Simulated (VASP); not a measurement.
# Tm2GeF2 (P4/mmm) in VASP: a series of runs

The runs below take Tm2GeF2 through single point, relaxation of cell and atoms, with PBE.

Program: VASP 6.6.1. These are calculated values, not measurements. Logs are shortened: lines on timing, memory, paths and dates and some standing lists are left out, and cuts for length are marked.

## 1. The cell of the first run

Symmetry: P4/mmm, No. 123, tetragonal system. The conventional cell has a = 4.866 Å, b = 4.866 Å, c = 4.245 Å, α = 90.00°, β = 90.00°, γ = 90.00°. Within 3.3 Å of Tm (site symmetry mmm) lie 6 F at 2.43 to 3.23 Å and 4 Ge at 3.23 Å. Ge (site symmetry 4/mmm) has 2 F at 2.12 Å within 2.8 Å. Within 4.3 Å of F (site symmetry 4/mmm) lie 8 Tm at 3.23 Å and 4 Ge at 3.44 Å and 10 F at 4.04 to 4.25 Å. Within 2.8 Å of F (site symmetry 4/mmm) lie 2 Ge at 2.12 Å and 4 Tm at 2.43 Å.

The cell was generated, and may not be a known phase.

## 2. Single point, PBE

INCAR reads:

```
  PREC = Accurate
  ENCUT = 600
  EDIFF = 1E-6
  ISMEAR = 0
  SIGMA = 0.15
  LREAL = F
  LASPH = T
  NELM = 200
  ALGO = Normal
  ISIF = 2
  LWAVE = F
  LCHARG = T
  GGA = PE
  LELF = T
  LVHAR = T
  NBANDS = 31
  GGA_COMPAT = F
  LMAXMIX = 6
```

KPOINTS reads:

```
Automatic mesh
0
Gamma
  3 3 3
```

POSCAR reads:

```
Tm2GeF2
1.0
    4.8658967536      0.0000000000      0.0000000000
    0.0000000000      4.8658967536      0.0000000000
    0.0000000000      0.0000000000      4.2454128770
Tm Ge F
2 1 2
Direct
    0.0000000000      0.5000000000      0.5000000000
    0.5000000000      0.0000000000      0.5000000000
    0.5000000000      0.5000000000      0.0000000000
    0.0000000000      0.0000000000      0.0000000000
    0.5000000000      0.5000000000      0.5000000000
```

Potentials or basis: VASP PAW PBE potentials, release 64 (Tm_3, Ge_d, F), 4f in core.

Started as:

```bash
> cat potpaw_PBE.64/Tm_3/POTCAR potpaw_PBE.64/Ge_d/POTCAR potpaw_PBE.64/F/POTCAR > POTCAR
> mpirun -np 1 vasp_std > vasp.out
```

OUTCAR:

```text
PREC = Accurate
   ENCUT = 600
   EDIFF = 1E-6
   ISMEAR = 0
   LREAL = F
   LASPH = T
   NELM = 200
   ISIF = 2
   GGA = PE

 ion  position               nearest neighbor table
   1  0.000  0.500  0.500-   5 2.43   5 2.43   3 3.23   3 3.23   3 3.23   3 3.23   2 3.44   2 3.44
                             2 3.44   2 3.44
   2  0.500  0.000  0.500-   5 2.43   5 2.43   3 3.23   3 3.23   3 3.23   3 3.23   1 3.44   1 3.44
                             1 3.44   1 3.44
   3  0.500  0.500  0.000-   5 2.12   5 2.12   1 3.23   1 3.23   2 3.23   2 3.23   2 3.23   2 3.23
                             1 3.23   1 3.23
   4  0.000  0.000  0.000-
   5  0.500  0.500  0.500-   3 2.12   3 2.12   1 2.43   2 2.43   2 2.43   1 2.43

  LATTYP: Found a simple tetragonal cell.
 ALAT       =     4.8658967536
 C/A-ratio  =     0.8724831397

  Lattice vectors:

 A1 = (   4.8658967536,   0.0000000000,   0.0000000000)
 A2 = (   0.0000000000,   4.8658967536,   0.0000000000)
 A3 = (   0.0000000000,   0.0000000000,   4.2454128770)

Analysis of symmetry for initial positions (statically):
=====================================================================
 Subroutine PRICEL returns:
 Original cell was already a primitive cell.

 Routine SETGRP: Setting up the symmetry group for a
 simple tetragonal supercell.

 Subroutine GETGRP returns: Found 16 space group operations
 (whereof 16 operations were pure point group operations)
 out of a pool of 16 trial point group operations.

The static configuration has the point symmetry D_4h.

Analysis of symmetry for dynamics (positions and initial velocities):
=====================================================================
 Subroutine PRICEL returns:
 Original cell was already a primitive cell.

 Routine SETGRP: Setting up the symmetry group for a
 simple tetragonal supercell.

 Subroutine GETGRP returns: Found 16 space group operations
 (whereof 16 operations were pure point group operations)
 out of a pool of 16 trial point group operations.

The dynamic configuration has the point symmetry D_4h.

 Subroutine INISYM returns: Found 16 space group operations
 (whereof 16 operations are pure point group operations),
 and found     1 'primitive' translations

----------------------------------------------------------------------------------------

                                     Primitive cell

  volume of cell :     100.5184

  direct lattice vectors                    reciprocal lattice vectors
     4.865896754  0.000000000  0.000000000     0.205511964  0.000000000  0.000000000
     0.000000000  4.865896754  0.000000000     0.000000000  0.205511964  0.000000000
     0.000000000  0.000000000  4.245412877     0.000000000  0.000000000  0.235548350

  length of vectors
     4.865896754  4.865896754  4.245412877     0.205511964  0.205511964  0.235548350

  position of ions in fractional coordinates (direct lattice)
     0.000000000  0.500000000  0.500000000
     0.500000000  0.000000000  0.500000000
     0.500000000  0.500000000  0.000000000
     0.000000000  0.000000000  0.000000000
     0.500000000  0.500000000  0.500000000

  ion indices of the primitive-cell ions
   primitive index   ion index
                 1           1
                 2           2
                 3           3
                 4           4
                 5           5

----------------------------------------------------------------------------------------

 KPOINTS: Automatic mesh

Automatic generation of k-mesh.
 Grid dimensions read from file:
 generate k-points for:    3    3    3

 Generating k-lattice:

  Cartesian coordinates                     Fractional coordinates (reciprocal lattice)
     0.068503988  0.000000000  0.000000000     0.333333333  0.000000000  0.000000000
     0.000000000  0.068503988  0.000000000     0.000000000  0.333333333  0.000000000
     0.000000000  0.000000000  0.078516117     0.000000000  0.000000000  0.333333333

  Length of vectors
     0.068503988  0.068503988  0.078516117

  Shift w.r.t. Gamma in fractional coordinates (k-lattice)
     0.000000000  0.000000000  0.000000000

 Subroutine IBZKPT returns following result:
 ===========================================

 Found      6 irreducible k-points:

 Following reciprocal coordinates:
            Coordinates               Weight
  0.000000  0.000000  0.000000      1.000000
  0.333333  0.000000  0.000000      4.000000
  0.333333  0.333333  0.000000      4.000000
  0.000000  0.000000  0.333333      2.000000
  0.333333  0.000000  0.333333      8.000000
  0.333333  0.333333  0.333333      8.000000
   k-points           NKPTS =      6   k-points in BZ     NKDIM =      6   number of bands    NBANDS=     31
   number of dos      NEDOS =    301   number of ions     NIONS =      5
   total plane-waves  NPLWV =  57600
   dimension x,y,z NGX =    40 NGY =   40 NGZ =   36
   dimension x,y,z NGXF=    80 NGYF=   80 NGZF=   72
   ions per type =               2   1   2
   NGX,Y,Z   is equivalent  to a cutoff of  13.67, 13.67, 14.10 a.u.
   NGXF,Y,Z  is equivalent  to a cutoff of  27.33, 27.33, 28.19 a.u.
 SYSTEM =  unknown system
   PREC   = accura    normal or accurate (medium, high low for compatibility)
   ISTART =      0    job   : 0-new  1-cont  2-samecut
   ICHARG =      2    charge: 1-file 2-atom 10-const
   ISPIN  =      1    spin polarized calculation?
   LNONCOLLINEAR =      F non collinear calculations
   LSORBIT =      F    spin-orbit coupling
   LASPH  =      T    aspherical Exc in radial PAW
   ENCUT  =  600.0 eV  44.10 Ry    6.64 a.u.   9.72  9.72  8.48*2*pi/ulx,y,z
   NELM   =    200;   NELMIN=  2; NELMDL= -5     # of ELM steps
   EDIFF  = 0.1E-05   stopping-criterion for ELM
   LREAL  =      F    real-space projection
[... 7 lines left out ...]
   TEBEG  =    0.0;   TEEND  =   0.0 temperature during run
   PSTRESS=    0.0 pullay stress
   NELECT =      46.0000    total number of electrons
   NUPDOWN=      -1.0000    fix difference up-down
   EMIN   =  10.00;   EMAX   =-10.00  energy-range for DOS
   EFERMI =   0.00;   METHOD = LEGACY
   ISMEAR =     0;   SIGMA  =   0.15  broadening in eV -4-tet -1-fermi 0-gaus
   EFERMI_NEDOS =   21; number of points for ismear=-14 and -15
   IALGO  =     38    algorithm
   IMIX   =      4    mixing-type and parameters
     AMIX     =   0.40;   BMIX     =  1.00
     AMIX_MAG =   1.60;   BMIX_MAG =  1.00
  volume/ion in A,a.u.               =      20.10       135.67
  Fermi-wavevector in a.u.,A,eV,Ry     =   1.261572  2.384026 21.654558  1.591565
  Thomas-Fermi vector in A             =   2.395025
   LORBIT       =      0    0 simple, 1 ext, 2 COOP (PROOUT), +10 PAW based schemes
   GGA     = PE    functional components
   LHFCALC =     F    Hartree Fock is set to
   AEXX    =    0.0000 exact exchange contribution
   IVDW    =     0    specifies the selected vdW correction
   LEPSILON=     F    determine dielectric tensor
   LRPA    =     F    only Hartree local field effects (RPA)
 non-spin polarized calculation
 Gauss-broadening in eV      SIGMA  =   0.15
  energy-cutoff  :      600.00
  volume of cell :      100.52
 maximum number of plane-waves:      3381
 NGX is ok and might be reduce to    40
   NGX = 19   NGY = 19   NGZ = 17

 number of electron      45.9999993 magnetization

 Free energy of the ion-electron system (eV)
  ---------------------------------------------------
  ext. energy  EPLUGINS =         0.00000000
  ---------------------------------------------------
  free energy    TOTEN  =       -22.22220187 eV

  energy without entropy =      -22.18851409  energy(sigma->0) =      -22.20535798

 E-fermi :   3.8112     XC(G=0):  -9.9708

 val. band max:        3.6091919216   @ k =   0.3333   0.3333   0.3333
 cond. band min:       3.8295784640   @ k =   0.3333   0.3333   0.0000
 fundamental gap:      0.2203865423
 Fermi energy:         3.8111669331

 k-point     1 :       0.0000    0.0000    0.0000
  band No.  band energies     occupation
      1     -24.2040      2.00000
      2     -23.1260      2.00000
      3     -23.1260      2.00000
      4     -22.8733      2.00000
      5     -22.8035      2.00000
      6     -22.7330      2.00000
[... 23 lines left out ...]
     30       7.2513      0.00000
     31       7.2758      0.00000

 k-point     2 :       0.3333    0.0000    0.0000
  band No.  band energies     occupation
      1     -24.5518      2.00000
      2     -23.0756      2.00000
      3     -22.8562      2.00000
      4     -22.8376      2.00000
      5     -22.8214      2.00000
      6     -22.7861      2.00000
[... 23 lines left out ...]
     30       6.6088      0.00000
     31       6.7063      0.00000

 k-point     3 :       0.3333    0.3333    0.0000
  band No.  band energies     occupation
      1     -24.8176      2.00000
      2     -22.9497      2.00000
      3     -22.8919      2.00000
      4     -22.8478      2.00000
      5     -22.8304      2.00000
      6     -22.6723      2.00000
[... 23 lines left out ...]
     30       7.4558      0.00000
     31       7.6051      0.00000

 k-point     4 :       0.0000    0.0000    0.3333
  band No.  band energies     occupation
      1     -24.1094      2.00000
      2     -23.1264      2.00000
      3     -23.1264      2.00000
      4     -22.9060      2.00000
      5     -22.8284      2.00000
      6     -22.7315      2.00000
[... 23 lines left out ...]
     30       7.7210      0.00000
     31       8.0231      0.00000

 k-point     5 :       0.3333    0.0000    0.3333
  band No.  band energies     occupation
      1     -24.4811      2.00000
      2     -23.0764      2.00000
      3     -22.8849      2.00000
      4     -22.8460      2.00000
      5     -22.8311      2.00000
      6     -22.7841      2.00000
[... 23 lines left out ...]
     30       6.6791      0.00000
     31       6.7771      0.00000

 k-point     6 :       0.3333    0.3333    0.3333
  band No.  band energies     occupation
      1     -24.7567      2.00000
      2     -22.9435      2.00000
      3     -22.8900      2.00000
      4     -22.8732      2.00000
      5     -22.8537      2.00000
      6     -22.6707      2.00000
[... 23 lines left out ...]
     30       7.2707      0.00000
     31       7.7308      0.00000

------------------------ aborting loop because EDIFF is reached ----------------------------------------

  FORCE on cell =-STRESS in cart. coord.  units (eV):
  Direction    XX          YY          ZZ          XY          YZ          ZX
  --------------------------------------------------------------------------------------
  -------------------------------------------------------------------------------------
  Total        0.1838617      0.1838617      0.3890814      0.0000000      0.0000000      0.0000000
  in kB        2.9305972      2.9305972      6.2016231      0.0000000      0.0000000      0.0000000
  external PRESSURE =       4.0209392 kB  Pullay stress =       0.0000000 kB

 VOLUME and BASIS-vectors are now :
 -----------------------------------------------------------------------------
  energy-cutoff  :      600.00
  volume of cell :      100.52
      direct lattice vectors                 reciprocal lattice vectors
     4.865896754  0.000000000  0.000000000     0.205511964  0.000000000  0.000000000
     0.000000000  4.865896754  0.000000000     0.000000000  0.205511964  0.000000000
     0.000000000  0.000000000  4.245412877     0.000000000  0.000000000  0.235548350

 POSITION                                       TOTAL-FORCE (eV/Angst)
 -----------------------------------------------------------------------------------
      0.00000      2.43295      2.12271         0.000000      0.000000      0.000000
      2.43295      0.00000      2.12271         0.000000      0.000000      0.000000
      2.43295      2.43295      0.00000         0.000000      0.000000      0.000000
      0.00000      0.00000      0.00000         0.000000      0.000000      0.000000
      2.43295      2.43295      2.12271         0.000000      0.000000      0.000000
 -----------------------------------------------------------------------------------
    total drift:                               -0.000000     -0.000000     -0.000000

  FREE ENERGIE OF THE ION-ELECTRON SYSTEM (eV)
  ---------------------------------------------------
  free  energy   TOTEN  =       -22.2222018745 eV

  energy  without entropy=      -22.1885140928  energy(sigma->0) =      -22.20535798
```

Run time: 20 s. Hardware: 1 thread of Intel Xeon 6975P-C (Granite Rapids), shared host; peak memory 0.23 GiB.

What came out:

```yaml
Free_energy: -22.2222 eV
Pressure: 0.4 GPa
Band_gap_on_the_k_mesh: zero (bands 23 and 24 overlap by 1.05 eV)
```

Levels at points of the mesh, in eV from the Fermi level:
```tsv
k point	band 20	band 21	band 22	band 23	band 24	band 25	band 26	band 27
(0.00, 0.00, 0.00)	-3.99	-1.95	-0.97	0.23	0.30	0.30	0.83	0.83
```

Caveat: the k points lie up to 0.49 Å⁻¹ apart, too coarse for converged energies and pressures of a metal; spin-orbit coupling is left out, which moves the levels of the heavy elements; the 4f electrons are frozen in the core, so they carry no moment and show no levels; the run has no spin polarisation.

## 3. Relaxation of cell and atoms, PBE

This run uses another cell than the first one, of 20.59 Å³/atom.

INCAR reads:

```
PREC = Accurate
ENCUT = 600
EDIFF = 1E-7
ISMEAR = 0
SIGMA = 0.15
LREAL = F
LASPH = T
NELM = 200
ALGO = Normal
ISIF = 3
LWAVE = F
LCHARG = F
GGA = PE
IBRION = 2
NSW = 36
EDIFFG = -0.08
GGA_COMPAT = F
NELMIN = 4
LMAXMIX = 6
```

KPOINTS is that of step 2.

POSCAR, as its differences from that of step 2:

```diff
@@ -2,5 +2,5 @@
 1.0
-    4.8658967536      0.0000000000      0.0000000000
-    0.0000000000      4.8658967536      0.0000000000
-    0.0000000000      0.0000000000      4.2454128770
+    5.0547883500      0.0000000000      0.0000000000
+    0.0000000000      5.0547883500      0.0000000000
+    0.0000000000      0.0000000000      4.0299316000
 Tm Ge F
```

Potentials or basis: VASP PAW PBE potentials, release 64 (Tm_3, Ge_d, F), 4f in core.

Started as:

```bash
> cat potpaw_PBE.64/Tm_3/POTCAR potpaw_PBE.64/Ge_d/POTCAR potpaw_PBE.64/F/POTCAR > POTCAR
> mpirun -np 1 vasp_std > vasp.out
```

It took 65 s on 1 thread of Intel Xeon 6975P-C (Granite Rapids), shared host; peak memory 0.24 GiB.

The run converged. Its results:

| Item | Value |
| --- | --- |
| Free energy | -22.2258 eV |
| Relaxed volume | 20.17 Å³/atom |
| Relaxed cell | a = 4.863 Å, b = 4.863 Å, c = 4.265 Å, α = 90.00°, β = 90.00°, γ = 90.00° |
| Space group after relaxing (to 0.1 Å) | P4/mmm (No. 123) |
| Energy gained by relaxing | 36.7 meV/atom |
| Ionic steps | 6 |
| Pressure after relaxing | 0.1 GPa |
| Band gap on the k mesh | zero (bands 23 and 24 overlap by 1.09 eV) |

Stress tensor (GPa, compression positive):
```
 0.17  0.00  0.00
 0.00  0.17  0.00
 0.00  0.00 -0.05
```

Step by step:
```
step  energy change (eV)  largest force (eV/Å)  pressure (GPa)  volume (Å³)
   1              0.0000                0.0000            0.02       102.97
   2             -0.1513                0.0000           -0.73       102.89
   3             -0.1624                0.0000           -0.87       102.54
   4             -0.1786                0.0000           -0.83       102.74
   5             -0.1787                0.0000           -0.89       102.72
   6             -0.1833                0.0000            0.10       100.84
```

Final structure:
```xyz
5
Lattice="4.8626 0.0000 0.0000 0.0000 4.8626 0.0000 0.0000 0.0000 4.2646" Properties=species:S:1:pos:R:3 pbc="T T T"
Tm    0.0000    2.4313    2.1323
Tm    2.4313    0.0000    2.1323
Ge    2.4313    2.4313    0.0000
F     4.8627    0.0000    4.2646
F     2.4313    2.4313    2.1323
```

Levels at points of the mesh, in eV from the Fermi level:
| k point | band 19 | band 20 | band 21 | band 22 | band 23 | band 24 | band 25 | band 26 | band 27 |
| --- | --- | --- | --- | --- | --- | --- | --- | --- | --- |
| (0.00, 0.00, 0.00) | -4.00 | -3.97 | -1.96 | -0.97 | 0.27 | 0.31 | 0.31 | 0.82 | 0.82 |

Caveat: the k points lie up to 0.49 Å⁻¹ apart in the final cell, too coarse for converged energies and pressures of a metal; spin-orbit coupling is left out, which moves the levels of the heavy elements; the 4f electrons are frozen in the core, so they carry no moment and show no levels; the run has no spin polarisation.

The gap in the log of VASP goes by the Fermi energy; the results here count the filled bands.